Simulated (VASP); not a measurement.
# CdO (Fm-3m) in VASP: elastic constants with LDA

Aim: the elastic constants of CdO with LDA.

All numbers are computed with VASP 6.6.1; they aren't measurements. Logs are shortened: lines on timing, memory, paths and dates and some standing lists are left out, and cuts for length are marked.

### Step 1. The cell of the first run

Symmetry: Fm-3m, No. 225, cubic system. Conventional cell: a = 4.634 Å, b = 4.634 Å, c = 4.634 Å, α = 90.00°, β = 90.00°, γ = 90.00°. Within 3.1 Å of Cd (site symmetry m-3m) lie 6 O at 2.32 Å. O (site symmetry m-3m) has 6 Cd at 2.32 Å within 3.1 Å.

### Step 2. Elastic constants, LDA

File INCAR:

```
  PREC = Accurate
  ENCUT = 600
  EDIFF = 1E-8
  ISMEAR = -1
  SIGMA = 0.05
  LREAL = False
  LASPH = True
  NELM = 120
  ALGO = Normal
  ISIF = 3
  LWAVE = False
  LCHARG = True
  NBANDS = 16
  IBRION = 6
  NFREE = 2
  POTIM = 0.015
  NSW = 1
  GGA_COMPAT = False
```

File KPOINTS:

```
Automatic mesh
0
Gamma
  18 18 18
```

File POSCAR:

```
CdO
1.0
    0.0000000000      2.3171778853      2.3171778853
    2.3171778853      0.0000000000      2.3171778853
    2.3171778853      2.3171778853      0.0000000000
Cd O
1 1
Direct
    0.0000000000      0.0000000000      0.0000000000
    0.5000000000      0.5000000000      0.5000000000
```

Potentials or basis: VASP PAW LDA potentials, release 64 (Cd, O).

Command:

```
$ cat potpaw_LDA.64/Cd/POTCAR potpaw_LDA.64/O/POTCAR > POTCAR
$ mpirun -np 1 vasp_std > vasp.out
```

OUTCAR:

```text
PREC = Accurate
   ENCUT = 600
   EDIFF = 1E-8
   ISMEAR = -1
   LREAL = False
   LASPH = True
   NELM = 120
   ISIF = 3
   IBRION = 6
   NFREE = 2
   POTIM = 0.015
   NSW = 1

 ion  position               nearest neighbor table
   1  0.000  0.000  0.000-   2 2.32   2 2.32   2 2.32   2 2.32   2 2.32   2 2.32
   2  0.500  0.500  0.500-   1 2.32   1 2.32   1 2.32   1 2.32   1 2.32   1 2.32

  LATTYP: Found a face centered cubic cell.
 ALAT       =     4.6343557706

  Lattice vectors:

 A1 = (   0.0000000000,   2.3171778853,   2.3171778853)
 A2 = (   2.3171778853,   0.0000000000,   2.3171778853)
 A3 = (   2.3171778853,   2.3171778853,   0.0000000000)

Analysis of symmetry for initial positions (statically):
=====================================================================
 Subroutine PRICEL returns:
 Original cell was already a primitive cell.

 Routine SETGRP: Setting up the symmetry group for a
 face centered cubic supercell.

 Subroutine GETGRP returns: Found 48 space group operations
 (whereof 48 operations were pure point group operations)
 out of a pool of 48 trial point group operations.

The static configuration has the point symmetry O_h .

Analysis of symmetry for dynamics (positions and initial velocities):
=====================================================================
 Subroutine PRICEL returns:
 Original cell was already a primitive cell.

 Routine SETGRP: Setting up the symmetry group for a
 face centered cubic supercell.

 Subroutine GETGRP returns: Found 48 space group operations
 (whereof 48 operations were pure point group operations)
 out of a pool of 48 trial point group operations.

The dynamic configuration has the point symmetry O_h .

 Subroutine INISYM returns: Found 48 space group operations
 (whereof 48 operations are pure point group operations),
 and found     1 'primitive' translations

----------------------------------------------------------------------------------------

                                     Primitive cell

  volume of cell :      24.8833

  direct lattice vectors                    reciprocal lattice vectors
     0.000000000  2.317177885  2.317177885    -0.215779722  0.215779722  0.215779722
     2.317177885  0.000000000  2.317177885     0.215779722 -0.215779722  0.215779722
     2.317177885  2.317177885  0.000000000     0.215779722  0.215779722 -0.215779722

  length of vectors
     3.276984392  3.276984392  3.276984392     0.373741442  0.373741442  0.373741442

  position of ions in fractional coordinates (direct lattice)
     0.000000000  0.000000000  0.000000000
     0.500000000  0.500000000  0.500000000

  ion indices of the primitive-cell ions
   primitive index   ion index
                 1           1
                 2           2

----------------------------------------------------------------------------------------

 KPOINTS: Automatic mesh

Automatic generation of k-mesh.
 Grid dimensions read from file:
 generate k-points for:   18   18   18

 Generating k-lattice:

  Cartesian coordinates                     Fractional coordinates (reciprocal lattice)
[... 104 lines left out ...]
  ---------------------------------------------------
  ext. energy  EPLUGINS =         0.00000000
  ---------------------------------------------------
  free energy    TOTEN  =        -9.34005256 eV

  energy without entropy =       -9.33910261  energy(sigma->0) =       -9.33957758

------------------------ aborting loop because EDIFF is reached ----------------------------------------

  FORCE on cell =-STRESS in cart. coord.  units (eV):
  Direction    XX          YY          ZZ          XY          YZ          ZX
  --------------------------------------------------------------------------------------
  -------------------------------------------------------------------------------------
  Total        0.3037862      0.3037862      0.3037862      0.0000000     -0.0000000      0.0000000
  in kB       19.5600746     19.5600746     19.5600746      0.0000000     -0.0000000      0.0000000
  external PRESSURE =      19.5600746 kB  Pullay stress =       0.0000000 kB
[... 89 lines left out ...]
  FREE ENERGIE OF THE ION-ELECTRON SYSTEM (eV)
  ---------------------------------------------------
  free  energy   TOTEN  =        -9.3306783040 eV

  energy  without entropy=       -9.3297945244  energy(sigma->0) =       -9.33023641

[... ionic steps 4 to 14 ...]

--------------------------------------- Ionic step       15  -------------------------------------------

 number of electron      18.0000002 magnetization

------------------------ aborting loop because EDIFF is reached ----------------------------------------
[... 67 lines left out ...]
--------------------------------------- Ionic step       17  -------------------------------------------

 number of electron      18.0000002 magnetization

 Free energy of the ion-electron system (eV)
  ---------------------------------------------------
  ext. energy  EPLUGINS =         0.00000000
  ---------------------------------------------------
  free energy    TOTEN  =        -9.33957776 eV

  energy without entropy =       -9.33862854  energy(sigma->0) =       -9.33910315

 E-fermi :   2.3154     XC(G=0): -12.4300

 val. band max:        2.2053471145   @ k =   0.5000   0.0000   0.0000
 cond. band min:       2.3439535866   @ k =   0.0556   0.0556   0.0000
 fundamental gap:      0.1386064721
 Fermi energy:         2.3154114161

 k-point     1 :       0.0000    0.0000    0.0000
  band No.  band energies     occupation
      1     -15.2525      2.00000
      2      -4.5696      2.00000
      3      -4.5696      2.00000
      4      -4.5692      2.00000
      5      -4.2390      2.00000
      6      -4.2376      2.00000
[... 433 lines left out ...]
      3      -4.8630      2.00000
      4      -4.7840      2.00000
      5      -4.3040      2.00000
      6      -4.1622      2.00000
[... 8 lines left out ...]
     15      20.9644      0.00000
     16      22.7253      0.00000

 [... further k-points ...]

------------------------ aborting loop because EDIFF is reached ----------------------------------------

  FORCE on cell =-STRESS in cart. coord.  units (eV):
  Direction    XX          YY          ZZ          XY          YZ          ZX
  --------------------------------------------------------------------------------------
  -------------------------------------------------------------------------------------
  Total        0.3122884      0.3032082      0.3032082      0.0000000      0.0000000      0.0000000
  in kB       20.1075136     19.5228572     19.5228572      0.0000000      0.0000000      0.0000000
  external PRESSURE =      19.7177427 kB  Pullay stress =       0.0000000 kB
[... 17 lines left out ...]
  FREE ENERGIE OF THE ION-ELECTRON SYSTEM (eV)
  ---------------------------------------------------
  free  energy   TOTEN  =        -9.3395777585 eV

  energy  without entropy=       -9.3386285425  energy(sigma->0) =       -9.33910315

 INTERNAL STRAIN TENSORS FROM STRAINED CELLS
 ============================================

 INTERNAL STRAIN TENSOR FOR ION    1 for displacements in x,y,z  (eV/Angst):
          X           Y           Z          XY          YZ          ZX
  --------------------------------------------------------------------------------
  x     0.00000     0.00000     0.00000     0.00000    -0.00000    -0.00000
  y    -0.00000     0.00000    -0.00000     0.00000    -0.00000    -0.00000
  z    -0.00000    -0.00000     0.00000     0.00000     0.00000     0.00000

 INTERNAL STRAIN TENSORS FROM DISPLACED ATOMS
 ============================================

 INTERNAL STRAIN TENSOR FOR ION    1 for displacements in x,y,z  (eV/Angst):
          X           Y           Z          XY          YZ          ZX
  --------------------------------------------------------------------------------
  x     0.00000     0.00000     0.00000     0.00000     0.00000     0.00000
  y     0.00000     0.00000     0.00000     0.00000     0.00000     0.00000
  z     0.00000     0.00000     0.00000     0.00000     0.00000     0.00000

 INTERNAL STRAIN TENSOR FOR ION    2 for displacements in x,y,z  (eV/Angst):
          X           Y           Z          XY          YZ          ZX
  --------------------------------------------------------------------------------
  x     0.00000     0.00000     0.00000     0.00000     0.00000     0.00000
  y     0.00000     0.00000     0.00000     0.00000     0.00000     0.00000
  z     0.00000     0.00000     0.00000     0.00000     0.00000     0.00000

 Eigenvectors and eigenvalues of the dynamical matrix
 ----------------------------------------------------

   1 f  =    8.581010 THz    53.916077 2PiTHz  286.231690 cm-1    35.488191 meV
             X         Y         Z           dx          dy          dz
      0.000000  0.000000  0.000000     0.353064    0.000000    0.000000
      2.317178  2.317178  2.317178    -0.935599    0.000000    0.000000
[... 21 lines left out ...]
   6 f/i=    0.000709 THz     0.004453 2PiTHz    0.023639 cm-1     0.002931 meV
             X         Y         Z           dx          dy          dz
      0.000000  0.000000  0.000000    -0.186226    0.132982   -0.907183
      2.317178  2.317178  2.317178    -0.070276    0.050183   -0.342341

--------------------------------------------------------------------------------------------------------

 ELASTIC MODULI CONTR FROM IONIC RELAXATION (kBar)
 Direction    XX          YY          ZZ          XY          YZ          ZX
 --------------------------------------------------------------------------------
 XX           0.0000      0.0000      0.0000      0.0000      0.0000      0.0000
 YY           0.0000      0.0000      0.0000      0.0000      0.0000      0.0000
 ZZ           0.0000      0.0000      0.0000      0.0000      0.0000      0.0000
 XY           0.0000      0.0000      0.0000      0.0000      0.0000      0.0000
 YZ           0.0000      0.0000      0.0000      0.0000      0.0000      0.0000
 ZX           0.0000      0.0000      0.0000      0.0000      0.0000      0.0000
 --------------------------------------------------------------------------------

 TOTAL ELASTIC MODULI (kBar)
 Direction    XX          YY          ZZ          XY          YZ          ZX
 --------------------------------------------------------------------------------
 XX        2582.8321   1256.0397   1256.0397     -0.0000      0.0000      0.0000
 YY        1256.0397   2582.8321   1256.0397      0.0000      0.0000     -0.0000
 ZZ        1256.0397   1256.0397   2582.8321      0.0000      0.0000     -0.0000
 XY          -0.0000      0.0000      0.0000    468.2703      0.0000      0.0000
 YZ           0.0000      0.0000      0.0000      0.0000    468.2703      0.0000
 ZX           0.0000     -0.0000     -0.0000      0.0000      0.0000    468.2703
 --------------------------------------------------------------------------------
```

Wall time 1.6 h (1 thread of Intel Xeon Platinum 8259CL at 2.50GHz (Skylake/Cascade Lake), shared host); peak memory 1.2 GiB.

What came out:

- Elastic constants C11, C12, C44: 260, 128, 47 GPa
- Voigt bulk modulus: 172 GPa
- Highest phonon frequency at Γ, LO-TO splitting left out: 286 cm⁻¹

Phonon frequencies in cm⁻¹ (negative: imaginary):
```tsv
q point	frequencies
(0.000, 0.000, 0.000)	0 0 0 286 286 286
```

Elastic tensor in Voigt notation (GPa, in the Cartesian axes of the cell as first typed):
```
260 128 128   0   0   0
128 260 128   0   0   0
128 128 260   0   0   0
  0   0   0  47   0   0
  0   0   0   0  47   0
  0   0   0   0   0  47
```

Clamped-ion elastic tensor (GPa):
```
260 128 128   0   0   0
128 260 128   0   0   0
128 128 260   0   0   0
  0   0   0  47   0   0
  0   0   0   0  47   0
  0   0   0   0   0  47
```

Pressure term: the cell is under a pressure of 2.0 GPa, the mean of the first three numbers on OUTCAR's first "in kB" line. By convention, VASP's IBRION = 6 tables give the curvature of the energy in logarithmic strain, while the moduli and stability follow from the slopes of stress against strain. In a stressed cell the two differ by the pressure in the nine constants of the upper-left block (C11, C12, …, C33). So 2.0 GPa was added to those nine, and the others, such as C44, are unchanged. That makes C11 260 GPa in place of 258, and the Voigt bulk modulus 172 GPa in place of 170. The table in the OUTCAR excerpt is as VASP printed it.

Caveat: the cell is under stress, which shifts elastic constants.
